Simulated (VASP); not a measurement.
# Ga2FeN2 (P4/mmm) in VASP: a series of runs

The runs below take Ga2FeN2 through single point, with PBE.

Everything below comes from runs of VASP 6.6.1. Logs are shortened: lines on timing, memory, paths and dates and some standing lists are left out, and cuts for length are marked.

**1. The cell of the first run**

It takes space group P4/mmm (No. 123, tetragonal). Conventional cell: a = 4.681 Å, b = 4.681 Å, c = 4.781 Å, α = 90.00°, β = 90.00°, γ = 90.00°. Ga (site symmetry mmm) has 2 Fe at 2.34 Å and 4 N at 2.96 Å within 3.1 Å. Within 2.4 Å of Fe (site symmetry 4/mmm) lie 2 N at 1.82 Å and 4 Ga at 2.34 Å. N (site symmetry 4mm) has 1 N at 1.15 Å within 1.5 Å.

The cell was built from a structure type or drawn by symmetry, and may not be a known phase.

**2. Single point, PBE**

Contents of INCAR:

```
PREC = Accurate
ENCUT = 600
EDIFF = 1E-6
ISMEAR = 0
SIGMA = 0.1
LREAL = False
LASPH = True
NELM = 120
ALGO = Normal
ISIF = 2
LWAVE = False
LCHARG = False
GGA = PE
NBANDS = 34
GGA_COMPAT = False
```

Contents of KPOINTS:

```
regular mesh
0
Gamma
  8 8 6
```

Contents of POSCAR:

```
Ga2FeN2
1.0
    4.6806217482      0.0000000000      0.0000000000
    0.0000000000      4.6806217482      0.0000000000
    0.0000000000      0.0000000000      4.7805194275
Ga Fe N
2 1 2
Direct
    0.0000000000      0.5000000000      0.5000000000
    0.5000000000      0.0000000000      0.5000000000
    0.0000000000      0.0000000000      0.5000000000
    0.0000000000      0.0000000000      0.8796798141
    0.0000000000      0.0000000000      0.1203201859
```

Potentials or basis: VASP PAW PBE potentials, release 64 (Ga_d, Fe_sv, N).

Launch:

```sh
$ cat potpaw_PBE.64/Ga_d/POTCAR potpaw_PBE.64/Fe_sv/POTCAR potpaw_PBE.64/N/POTCAR > POTCAR
$ mpirun -np 1 vasp_std > vasp.out
```

OUTCAR:

```text
PREC = Accurate
   ENCUT = 600
   EDIFF = 1E-6
   ISMEAR = 0
   LREAL = False
   LASPH = True
   NELM = 120
   ISIF = 2
   GGA = PE

 ion  position               nearest neighbor table
   1  0.000  0.500  0.500-   3 2.34   3 2.34
   2  0.500  0.000  0.500-   3 2.34   3 2.34
   3  0.000  0.000  0.500-   4 1.82   5 1.82   1 2.34   2 2.34   1 2.34   2 2.34
   4  0.000  0.000  0.880-   5 1.15   3 1.82
   5  0.000  0.000  0.120-   4 1.15   3 1.82

  LATTYP: Found a simple tetragonal cell.
 ALAT       =     4.6806217482
 C/A-ratio  =     1.0213428225

  Lattice vectors:

 A1 = (   4.6806217482,   0.0000000000,   0.0000000000)
 A2 = (   0.0000000000,   4.6806217482,   0.0000000000)
 A3 = (   0.0000000000,   0.0000000000,   4.7805194275)

Analysis of symmetry for initial positions (statically):
=====================================================================
 Subroutine PRICEL returns:
 Original cell was already a primitive cell.

 Routine SETGRP: Setting up the symmetry group for a
 simple tetragonal supercell.

 Subroutine GETGRP returns: Found 16 space group operations
 (whereof 16 operations were pure point group operations)
 out of a pool of 16 trial point group operations.

The static configuration has the point symmetry D_4h.

Analysis of symmetry for dynamics (positions and initial velocities):
=====================================================================
 Subroutine PRICEL returns:
 Original cell was already a primitive cell.

 Routine SETGRP: Setting up the symmetry group for a
 simple tetragonal supercell.

 Subroutine GETGRP returns: Found 16 space group operations
 (whereof 16 operations were pure point group operations)
 out of a pool of 16 trial point group operations.

The dynamic configuration has the point symmetry D_4h.

 Subroutine INISYM returns: Found 16 space group operations
 (whereof 16 operations are pure point group operations),
 and found     1 'primitive' translations

----------------------------------------------------------------------------------------

                                     Primitive cell

  volume of cell :     104.7327

  direct lattice vectors                    reciprocal lattice vectors
     4.680621748  0.000000000  0.000000000     0.213646830  0.000000000  0.000000000
     0.000000000  4.680621748  0.000000000     0.000000000  0.213646830  0.000000000
     0.000000000  0.000000000  4.780519427     0.000000000  0.000000000  0.209182290

  length of vectors
     4.680621748  4.680621748  4.780519427     0.213646830  0.213646830  0.209182290

  position of ions in fractional coordinates (direct lattice)
     0.000000000  0.500000000  0.500000000
     0.500000000  0.000000000  0.500000000
     0.000000000  0.000000000  0.500000000
     0.000000000  0.000000000  0.879679814
     0.000000000  0.000000000  0.120320186

  ion indices of the primitive-cell ions
   primitive index   ion index
                 1           1
                 2           2
                 3           3
                 4           4
                 5           5

----------------------------------------------------------------------------------------

 KPOINTS: regular mesh

Automatic generation of k-mesh.
 Grid dimensions read from file:
 generate k-points for:    8    8    6

 Generating k-lattice:

  Cartesian coordinates                     Fractional coordinates (reciprocal lattice)
     0.026705854  0.000000000  0.000000000     0.125000000  0.000000000  0.000000000
     0.000000000  0.026705854  0.000000000     0.000000000  0.125000000  0.000000000
     0.000000000  0.000000000  0.034863715     0.000000000  0.000000000  0.166666667

  Length of vectors
     0.026705854  0.026705854  0.034863715

  Shift w.r.t. Gamma in fractional coordinates (k-lattice)
     0.000000000  0.000000000  0.000000000

 Subroutine IBZKPT returns following result:
 ===========================================

 Found     60 irreducible k-points:

 Following reciprocal coordinates:
            Coordinates               Weight
  0.000000  0.000000  0.000000      1.000000
  0.125000  0.000000  0.000000      4.000000
  0.250000  0.000000  0.000000      4.000000
  0.375000  0.000000  0.000000      4.000000
  0.500000  0.000000  0.000000      2.000000
  0.125000  0.125000  0.000000      4.000000
[... 16 lines left out ...]
  0.375000  0.125000  0.166667     16.000000
  0.500000  0.125000  0.166667      8.000000
 [... further k-points ...]
   k-points           NKPTS =     60   k-points in BZ     NKDIM =     60   number of bands    NBANDS=     34
   number of dos      NEDOS =    301   number of ions     NIONS =      5
   total plane-waves  NPLWV =  64000
   dimension x,y,z NGX =    40 NGY =   40 NGZ =   40
   dimension x,y,z NGXF=    80 NGYF=   80 NGZF=   80
   ions per type =               2   1   2
   NGX,Y,Z   is equivalent  to a cutoff of  14.21, 14.21, 13.91 a.u.
   NGXF,Y,Z  is equivalent  to a cutoff of  28.41, 28.41, 27.82 a.u.
 SYSTEM =  unknown system
   PREC   = accura    normal or accurate (medium, high low for compatibility)
   ISTART =      0    job   : 0-new  1-cont  2-samecut
   ICHARG =      2    charge: 1-file 2-atom 10-const
   ISPIN  =      1    spin polarized calculation?
   LNONCOLLINEAR =      F non collinear calculations
   LSORBIT =      F    spin-orbit coupling
   LASPH  =      T    aspherical Exc in radial PAW
   ENCUT  =  600.0 eV  44.10 Ry    6.64 a.u.   9.35  9.35  9.55*2*pi/ulx,y,z
   NELM   =    120;   NELMIN=  2; NELMDL= -5     # of ELM steps
   EDIFF  = 0.1E-05   stopping-criterion for ELM
   LREAL  =      F    real-space projection
   EDIFFG = 0.1E-04   stopping-criterion for IOM
   NSW    =      0    number of steps for IOM
   IBRION =     -1    ionic relax: 0-MD 1-quasi-New 2-CG
   NFREE  =      0    steps in history (QN), initial steepest desc. (CG)
   ISIF   =      2    stress and relaxation
   ISYM   =      2    0-nonsym 1-usesym 2-fastsym
   POTIM  = 0.5000    time-step for ionic-motion
   TEBEG  =    0.0;   TEEND  =   0.0 temperature during run
   PSTRESS=    0.0 pullay stress
   NELECT =      52.0000    total number of electrons
   NUPDOWN=      -1.0000    fix difference up-down
   EMIN   =  10.00;   EMAX   =-10.00  energy-range for DOS
   EFERMI =   0.00;   METHOD = LEGACY
   ISMEAR =     0;   SIGMA  =   0.10  broadening in eV -4-tet -1-fermi 0-gaus
   EFERMI_NEDOS =   21; number of points for ismear=-14 and -15
   IALGO  =     38    algorithm
   IMIX   =      4    mixing-type and parameters
     AMIX     =   0.40;   BMIX     =  1.00
     AMIX_MAG =   1.60;   BMIX_MAG =  1.00
  volume/ion in A,a.u.               =      20.95       141.35
  Fermi-wavevector in a.u.,A,eV,Ry     =   1.296329  2.449707 22.864165  1.680469
  Thomas-Fermi vector in A             =   2.427792
   LORBIT       =      0    0 simple, 1 ext, 2 COOP (PROOUT), +10 PAW based schemes
   GGA     = PE    functional components
   LHFCALC =     F    Hartree Fock is set to
   AEXX    =    0.0000 exact exchange contribution
   IVDW    =     0    specifies the selected vdW correction
   LEPSILON=     F    determine dielectric tensor
   LRPA    =     F    only Hartree local field effects (RPA)
 non-spin polarized calculation
 Gauss-broadening in eV      SIGMA  =   0.10
  energy-cutoff  :      600.00
  volume of cell :      104.73
 maximum number of plane-waves:      3524
 NGX is ok and might be reduce to    40
   NGX = 19   NGY = 19   NGZ = 19

 number of electron      52.0000018 magnetization

 Free energy of the ion-electron system (eV)
  ---------------------------------------------------
  ext. energy  EPLUGINS =         0.00000000
  ---------------------------------------------------
  free energy    TOTEN  =       -30.50309425 eV

  energy without entropy =      -30.49969335  energy(sigma->0) =      -30.50139380

 E-fermi :   3.4106     XC(G=0):  -8.4630

 val. band max:        3.3485298534   @ k =   0.2500   0.0000   0.1667
 cond. band min:       3.4163741862   @ k =   0.2500   0.0000   0.5000
 fundamental gap:      0.0678443328
 Fermi energy:         3.4105545519

 k-point     1 :       0.0000    0.0000    0.0000
  band No.  band energies     occupation
      1     -83.9755      2.00000
      2     -50.4725      2.00000
      3     -49.8748      2.00000
      4     -49.8748      2.00000
      5     -20.2687      2.00000
      6     -11.9715      2.00000
[... 26 lines left out ...]
     33       7.0559      0.00000
     34       8.2825      0.00000

 k-point     2 :       0.1250    0.0000    0.0000
  band No.  band energies     occupation
      1     -83.9755      2.00000
      2     -50.4725      2.00000
      3     -49.8750      2.00000
      4     -49.8748      2.00000
      5     -20.2681      2.00000
      6     -11.9684      2.00000
[... 26 lines left out ...]
     33       7.1373      0.00000
     34       7.8951      0.00000

 k-point     3 :       0.2500    0.0000    0.0000
  band No.  band energies     occupation
      1     -83.9755      2.00000
      2     -50.4726      2.00000
      3     -49.8751      2.00000
      4     -49.8749      2.00000
      5     -20.2668      2.00000
      6     -11.9603      2.00000
[... 26 lines left out ...]
     33       7.2626      0.00000
     34       7.3005      0.00000

 k-point     4 :       0.3750    0.0000    0.0000
  band No.  band energies     occupation
      1     -83.9756      2.00000
      2     -50.4725      2.00000
      3     -49.8752      2.00000
      4     -49.8749      2.00000
      5     -20.2654      2.00000
      6     -11.9494      2.00000
[... 26 lines left out ...]
     33       7.4069      0.00000
     34       7.8866      0.00000

 k-point     5 :       0.5000    0.0000    0.0000
  band No.  band energies     occupation
      1     -83.9756      2.00000
      2     -50.4724      2.00000
      3     -49.8751      2.00000
      4     -49.8749      2.00000
      5     -20.2648      2.00000
      6     -11.9388      2.00000
[... 621 lines left out ...]
 k-point    22 :       0.2500    0.1250    0.1667
  band No.  band energies     occupation
      1     -83.9755      2.00000
      2     -50.4725      2.00000
      3     -49.8751      2.00000
      4     -49.8749      2.00000
      5     -20.2548      2.00000
      6     -11.9584      2.00000
[... 26 lines left out ...]
     33       6.8772      0.00000
     34       8.5025      0.00000

 k-point    23 :       0.3750    0.1250    0.1667
  band No.  band energies     occupation
      1     -83.9756      2.00000
      2     -50.4724      2.00000
      3     -49.8751      2.00000
      4     -49.8750      2.00000
      5     -20.2535      2.00000
      6     -11.9486      2.00000
[... 26 lines left out ...]
     33       7.0611      0.00000
     34       8.4245      0.00000

 k-point    24 :       0.5000    0.1250    0.1667
  band No.  band energies     occupation
      1     -83.9756      2.00000
      2     -50.4724      2.00000
      3     -49.8752      2.00000
      4     -49.8750      2.00000
      5     -20.2530      2.00000
      6     -11.9387      2.00000
[... 26 lines left out ...]
     33       6.9998      0.00000
     34       8.3942      0.00000

 [... further k-points ...]

------------------------ aborting loop because EDIFF is reached ----------------------------------------

  FORCE on cell =-STRESS in cart. coord.  units (eV):
  Direction    XX          YY          ZZ          XY          YZ          ZX
  --------------------------------------------------------------------------------------
  -------------------------------------------------------------------------------------
  Total       -0.2270013     -0.2270013      0.3174159      0.0000000     -0.0000000      0.0000000
  in kB       -3.4726152     -3.4726152      4.8557583      0.0000000     -0.0000000      0.0000000
  external PRESSURE =      -0.6964907 kB  Pullay stress =       0.0000000 kB

 VOLUME and BASIS-vectors are now :
 -----------------------------------------------------------------------------
  energy-cutoff  :      600.00
  volume of cell :      104.73
      direct lattice vectors                 reciprocal lattice vectors
     4.680621748  0.000000000  0.000000000     0.213646830  0.000000000  0.000000000
     0.000000000  4.680621748  0.000000000     0.000000000  0.213646830  0.000000000
     0.000000000  0.000000000  4.780519427     0.000000000  0.000000000  0.209182290

 POSITION                                       TOTAL-FORCE (eV/Angst)
 -----------------------------------------------------------------------------------
      0.00000      2.34031      2.39026         0.000000      0.000000      0.000000
      2.34031      0.00000      2.39026         0.000000      0.000000      0.000000
      0.00000      0.00000      2.39026         0.000000      0.000000      0.000000
      0.00000      0.00000      4.20533         0.000000     -0.000000     -0.801952
      0.00000      0.00000      0.57519         0.000000     -0.000000      0.801952
 -----------------------------------------------------------------------------------
    total drift:                                0.000000     -0.000000     -0.000000

  FREE ENERGIE OF THE ION-ELECTRON SYSTEM (eV)
  ---------------------------------------------------
  free  energy   TOTEN  =       -30.5030942537 eV

  energy  without entropy=      -30.4996933509  energy(sigma->0) =      -30.50139380
```

It took 3.6 min on 1 thread of Intel Xeon Platinum 8259CL at 2.50GHz (Skylake/Cascade Lake), shared host; peak memory 0.4 GiB.

Results:

```yaml
Free_energy: -30.5031 eV
Pressure: -0.1 GPa
Largest_force: 0.802 eV/Å
Band_gap_on_the_k_mesh: zero (bands 26 and 27 overlap by 1.38 eV)
```

Forces on the atoms (eV/Å):
```
Ga   0.000  0.000  0.000
Ga   0.000  0.000  0.000
Fe   0.000  0.000  0.000
N    0.000  0.000 -0.802
N    0.000  0.000  0.802
```

Stress tensor (GPa, compression positive):
```
-0.35  0.00  0.00
 0.00 -0.35  0.00
 0.00  0.00  0.49
```

Levels at points of the mesh, in eV from the Fermi level:
| k point | band 24 | band 25 | band 26 | band 27 | band 28 | band 29 |
| --- | --- | --- | --- | --- | --- | --- |
| (0.00, 0.00, 0.00) | -1.45 | -0.47 | -0.47 | 0.62 | 0.92 | 1.16 |
| (0.50, 0.00, 0.00) | -2.64 | -1.94 | 0.92 | 1.06 | 1.72 | 1.74 |
| (0.50, 0.50, 0.00) | -3.33 | -3.23 | -2.32 | 0.10 | 1.85 | 1.85 |
| (0.00, 0.00, 0.50) | -1.44 | -1.16 | -1.16 | -0.46 | 0.39 | 0.79 |
| (0.50, 0.00, 0.50) | -1.47 | -1.36 | -1.16 | 0.65 | 0.92 | 1.12 |
| (0.50, 0.50, 0.50) | -2.31 | -1.34 | -1.34 | 0.32 | 1.34 | 1.34 |

Caveat: the standard files for N, O and F lose accuracy on very short bonds; the run has no spin polarisation.

(Part 1 of 2 ends here.)
